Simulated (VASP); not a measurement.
# SbRu2 (Fm-3m) in VASP: a series of runs, part 2 of 2

VASP 6.6.1.

### Step 4. Relaxation of cell and atoms, PBE

This run uses another cell than the first one, of 17.56 Å³/atom.

INCAR reads:

```
SYSTEM = SbRu2
PREC = Accurate
ENCUT = 500
EDIFF = 1E-7
ISMEAR = 0
SIGMA = 0.1
LREAL = .False.
LASPH = .True.
NELM = 120
ALGO = Normal
ISIF = 3
LWAVE = .False.
LCHARG = .False.
GGA = PE
IBRION = 2
NSW = 90
EDIFFG = -0.04
GGA_COMPAT = .False.
NELMIN = 4
```

KPOINTS reads:

```
Automatic mesh
0
Gamma
  6 6 6
  0 0 0
```

POSCAR reads:

```
SbRu2
1.0
    0.0000000000      2.9751140897      2.9751140897
    2.9751140897      0.0000000000      2.9751140897
    2.9751140897      2.9751140897      0.0000000000
Sb Ru
1 2
Direct
    0.0000000000      0.0000000000      0.0000000000
    0.2500000000      0.2500000000      0.2500000000
    0.7500000000      0.7500000000      0.7500000000
```

Potentials or basis: VASP PAW PBE potentials, release 64 (Sb, Ru_pv).

Started as:

```bash
$ cat potpaw_PBE.64/Sb/POTCAR potpaw_PBE.64/Ru_pv/POTCAR > POTCAR
$ mpirun -np 1 vasp_std > vasp.out
```

OUTCAR:

```text
SYSTEM = SbRu2
   PREC = Accurate
   ENCUT = 500
   EDIFF = 1E-7
   ISMEAR = 0
   LREAL = .False.
   LASPH = .True.
   NELM = 120
   ISIF = 3
   GGA = PE
   IBRION = 2
   NSW = 90
   EDIFFG = -0.04
   NELMIN = 4

 ion  position               nearest neighbor table
   1  0.000  0.000  0.000-   3 2.58   3 2.58   3 2.58   2 2.58   3 2.58   2 2.58   2 2.58   2 2.58

   2  0.250  0.250  0.250-   1 2.58   1 2.58   1 2.58   1 2.58   3 2.98   3 2.98   3 2.98   3 2.98
                             3 2.98   3 2.98
   3  0.750  0.750  0.750-   1 2.58   1 2.58   1 2.58   1 2.58   2 2.98   2 2.98   2 2.98   2 2.98
                             2 2.98   2 2.98

  LATTYP: Found a face centered cubic cell.
 ALAT       =     5.9502281794

  Lattice vectors:

 A1 = (   0.0000000000,   2.9751140897,   2.9751140897)
 A2 = (   2.9751140897,   0.0000000000,   2.9751140897)
 A3 = (   2.9751140897,   2.9751140897,   0.0000000000)

Analysis of symmetry for initial positions (statically):
=====================================================================
 Subroutine PRICEL returns:
 Original cell was already a primitive cell.

 Routine SETGRP: Setting up the symmetry group for a
 face centered cubic supercell.

 Subroutine GETGRP returns: Found 48 space group operations
 (whereof 48 operations were pure point group operations)
 out of a pool of 48 trial point group operations.

The static configuration has the point symmetry O_h .

Analysis of symmetry for dynamics (positions and initial velocities):
=====================================================================
 Subroutine PRICEL returns:
 Original cell was already a primitive cell.

 Routine SETGRP: Setting up the symmetry group for a
 face centered cubic supercell.

 Subroutine GETGRP returns: Found 48 space group operations
 (whereof 48 operations were pure point group operations)
 out of a pool of 48 trial point group operations.

The dynamic configuration has the point symmetry O_h .

 Subroutine INISYM returns: Found 48 space group operations
 (whereof 48 operations are pure point group operations),
 and found     1 'primitive' translations

----------------------------------------------------------------------------------------

                                     Primitive cell

  volume of cell :      52.6673
[... 90 lines left out ...]
   POTIM  = 0.5000    time-step for ionic-motion
   TEBEG  =    0.0;   TEEND  =   0.0 temperature during run
   PSTRESS=    0.0 pullay stress
   NELECT =      33.0000    total number of electrons
   NUPDOWN=      -1.0000    fix difference up-down
   EMIN   =  10.00;   EMAX   =-10.00  energy-range for DOS
   EFERMI =   0.00;   METHOD = LEGACY
   ISMEAR =     0;   SIGMA  =   0.10  broadening in eV -4-tet -1-fermi 0-gaus
   EFERMI_NEDOS =   21; number of points for ismear=-14 and -15
   IALGO  =     38    algorithm
   IMIX   =      4    mixing-type and parameters
     AMIX     =   0.40;   BMIX     =  1.00
     AMIX_MAG =   1.60;   BMIX_MAG =  1.00
  volume/ion in A,a.u.               =      17.56       118.47
  Fermi-wavevector in a.u.,A,eV,Ry     =   1.400874  2.647269 26.700739  1.962449
  Thomas-Fermi vector in A             =   2.523792
   LORBIT       =      0    0 simple, 1 ext, 2 COOP (PROOUT), +10 PAW based schemes
   GGA     = PE    functional components
   LHFCALC =     F    Hartree Fock is set to
   AEXX    =    0.0000 exact exchange contribution
   IVDW    =     0    specifies the selected vdW correction
   LEPSILON=     F    determine dielectric tensor
   LRPA    =     F    only Hartree local field effects (RPA)
 conjugate gradient relaxation of ions
 non-spin polarized calculation
 Gauss-broadening in eV      SIGMA  =   0.10
  energy-cutoff  :      500.00
  volume of cell :       52.67
 maximum number of plane-waves:      1363
 NGX is ok and might be reduce to    32

--------------------------------------- Ionic step        1  -------------------------------------------

 number of electron      32.9999999 magnetization

 Free energy of the ion-electron system (eV)
  ---------------------------------------------------
  ext. energy  EPLUGINS =         0.00000000
  ---------------------------------------------------
  free energy    TOTEN  =       -21.21389763 eV

  energy without entropy =      -21.17584941  energy(sigma->0) =      -21.19487352

 E-fermi :  10.2247     XC(G=0): -12.1885

 val. band max:       10.2213276807   @ k =   0.1667   0.0000   0.0000
 cond. band min:      10.2552917195   @ k =   0.5000   0.3333   0.0000
 fundamental gap:      0.0339640388
 Fermi energy:        10.2246700087

 k-point     1 :       0.0000    0.0000    0.0000
  band No.  band energies     occupation
      1     -31.8127      2.00000
      2     -31.8127      2.00000
      3     -31.8127      2.00000
      4     -31.6534      2.00000
      5     -31.6534      2.00000
      6     -31.6534      2.00000
[... 430 lines left out ...]
--------------------------------------- Ionic step        3  -------------------------------------------

 number of electron      33.0000010 magnetization

 Free energy of the ion-electron system (eV)
  ---------------------------------------------------
  ext. energy  EPLUGINS =         0.00000000
  ---------------------------------------------------
  free energy    TOTEN  =       -21.30876075 eV

  energy without entropy =      -21.26958519  energy(sigma->0) =      -21.28917297

 E-fermi :   9.4003     XC(G=0): -11.8795

 val. band max:        9.3862697115   @ k =  -0.1667   0.1667   0.0000
 cond. band min:       9.4419519975   @ k =   0.5000   0.3333   0.0000
 fundamental gap:      0.0556822859
 Fermi energy:         9.4002534263

 k-point     1 :       0.0000    0.0000    0.0000
  band No.  band energies     occupation
      1     -32.5838      2.00000
      2     -32.5838      2.00000
      3     -32.5838      2.00000
      4     -32.4538      2.00000
      5     -32.4538      2.00000
      6     -32.4538      2.00000
[... 387 lines left out ...]
  FREE ENERGIE OF THE ION-ELECTRON SYSTEM (eV)
  ---------------------------------------------------
  free  energy   TOTEN  =       -21.3087607476 eV

  energy  without entropy=      -21.2695851896  energy(sigma->0) =      -21.28917297

 reached required accuracy - stopping structural energy minimisation
```

CONTCAR:

```text
SbRu2
   1.00000000000000
    -0.0000000000000000    3.0326619930667222    3.0326619930667222
     3.0326619930667222    0.0000000000000000    3.0326619930667222
     3.0326619930667222    3.0326619930667222    0.0000000000000000
  Sb              Ru
     1     2
Direct
     0.0000000000000000    0.0000000000000000    0.0000000000000000
     0.2500000000000000    0.2500000000000000    0.2500000000000000
     0.7500000000000000    0.7500000000000000    0.7500000000000000

  0.00000000E+00  0.00000000E+00  0.00000000E+00
  0.00000000E+00  0.00000000E+00  0.00000000E+00
  0.00000000E+00  0.00000000E+00  0.00000000E+00
```

Run time: 43 s. Hardware: 1 thread of Intel Xeon 8481C, shared host; peak memory 0.19 GiB.

What came out:

- Free energy: -21.3088 eV
- Relaxed volume: 18.59 Å³/atom
- Relaxed cell: a = 4.289 Å, b = 4.289 Å, c = 4.289 Å, α = 60.00°, β = 60.00°, γ = 60.00°
- Space group after relaxing (to 0.1 Å): Fm-3m (No. 225)
- Energy gained by relaxing: 31.6 meV/atom
- Ionic steps: 3
- Pressure after relaxing: -0.3 GPa
- Band gap on the k mesh: zero (an odd number of electrons rules out a gap without spin polarisation)

The path:
```csv
step,energy change (eV),largest force (eV/Å),pressure (GPa),volume (Å³)
1,0.0000,0.0000,10.70,52.67
2,0.2222,0.0000,-14.15,62.12
3,-0.0949,0.0000,-0.33,55.78
```

Final structure:
```xyz
3
Lattice="0.0000 3.0327 3.0327 3.0327 0.0000 3.0327 3.0327 3.0327 0.0000" Properties=species:S:1:pos:R:3 pbc="T T T"
Sb    0.0000    0.0000    0.0000
Ru    1.5163    1.5163    1.5163
Ru    4.5490    4.5490    4.5490
```

Levels at points of the mesh, in eV from the Fermi level:
| k point | band 13 | band 14 | band 15 | band 16 | band 17 | band 18 | band 19 | band 20 |
| --- | --- | --- | --- | --- | --- | --- | --- | --- |
| (0.00, 0.00, 0.00) | 0.22 | 0.22 | 0.22 | 1.40 | 1.40 | 2.98 | 5.44 | 5.44 |
| (0.50, 0.00, 0.00) | -1.29 | -1.13 | -1.13 | -1.03 | -1.03 | -0.45 | 4.53 | 4.95 |
| (0.50, 0.50, 0.00) | -2.39 | -0.80 | -0.80 | 0.13 | 0.13 | 0.26 | 1.32 | 1.92 |

Caveat: spin-orbit coupling is left out, which moves the levels of the heavy elements.

### Step 5. The runs side by side

```csv
task,cell,gap on the mesh (eV),pressure (GPa)
single point,"a = 4.289 Å, angles 60.0°, 3 atoms",none,-0.3
single point,"a = 4.207 Å, angles 60.0°, 3 atoms",none,10.7
relaxation of cell and atoms,"relaxed from a = 4.207 Å, angles 60.0°, 3 atoms",none,-0.3
```

Alike in all rows: level PBE; potentials or basis VASP PAW PBE potentials, release 64 (Sb, Ru_pv); no spin polarisation; k mesh 6 × 6 × 6; cutoff (eV) 500; smearing gaussian 0.1 eV.

Caveats: spin-orbit coupling is left out, which moves the levels of the heavy elements; the cell stands under pressure (at least some runs).

Absolute energies hang on the potentials; compare differences alone.

The gap in the log of VASP goes by the Fermi energy; the results here count the filled bands.